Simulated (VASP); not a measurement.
Here is a VASP 6.6.1 calculation.

The input POSCAR:

```
CO2
1.0
   -1.9998446055      1.9998446055      3.0045610502
    1.9998446055     -1.9998446055      3.0045610502
    1.9998446055      1.9998446055     -3.0045610502
C O
2 4
Direct
    0.7500000000      0.2500000000      0.5000000000
    0.0000000000      0.0000000000      0.0000000000
    0.7126238365      0.1250000000      0.0876238365
    0.0373761635      0.6250000000      0.9123761635
    0.3750000000      0.2873761635      0.4123761635
    0.8750000000      0.9626238365      0.5876238365
```

INCAR.step1

```
SYSTEM = CO2
PREC = Accurate ; ENCUT = 600
ISMEAR = 0 ; SIGMA = 0.02
LREAL = .False. ; LASPH = .True.
NELM = 80 ; GGA = PE
ALGO = Normal ; EDIFF = 1E-4
LWAVE = .True. ; LCHARG = .False.
```

The input INCAR.step2:

```
SYSTEM = CO2
PREC = Accurate ; ENCUT = 600
EDIFF = 1E-6 ; ISMEAR = 0
SIGMA = 0.02 ; LREAL = .False.
LASPH = .True. ; NELM = 80
ALGO = Normal ; ISIF = 4
LWAVE = .False. ; LCHARG = .False.
METAGGA = R2SCAN ; LMIXTAU = .True.
IBRION = 2 ; NSW = 50
EDIFFG = -0.01 ; ISTART = 1
```

The input KPOINTS:

```
regular mesh
0
Gamma
  8 8 8
  0 0 0
```

Potentials or basis: VASP PAW PBE potentials, release 64 (C, O).

The run is started by

```console
$ cat potpaw_PBE.64/C/POTCAR potpaw_PBE.64/O/POTCAR > POTCAR
$ cp INCAR.step1 INCAR
$ mpirun -np 1 vasp_std > vasp.out
$ cp INCAR.step2 INCAR
$ mpirun -np 1 vasp_std > vasp.out
```

What does it give for the band gap on the k mesh?

8.37 eV (least direct gap 8.83 eV).

Final structure:
```
CELL_PARAMETERS angstrom
-2.00429 2.00429 2.99125
2.00429 -2.00429 2.99125
2.00429 2.00429 -2.99125
ATOMIC_POSITIONS crystal
C 0.75000 0.25000 0.50000
C 0.00000 0.00000 0.00000
O 0.71617 0.12500 0.09117
O 0.03383 0.62500 0.90883
O 0.37500 0.28383 0.40883
O 0.87500 0.96617 0.59117
```

 A k mesh can miss the band edges.

The r2SCAN cell relaxation behind this (6 atoms in its input) took 31 min of wall time on one MPI rank of virtual AMD Turin. The host was shared, so the time is rough.
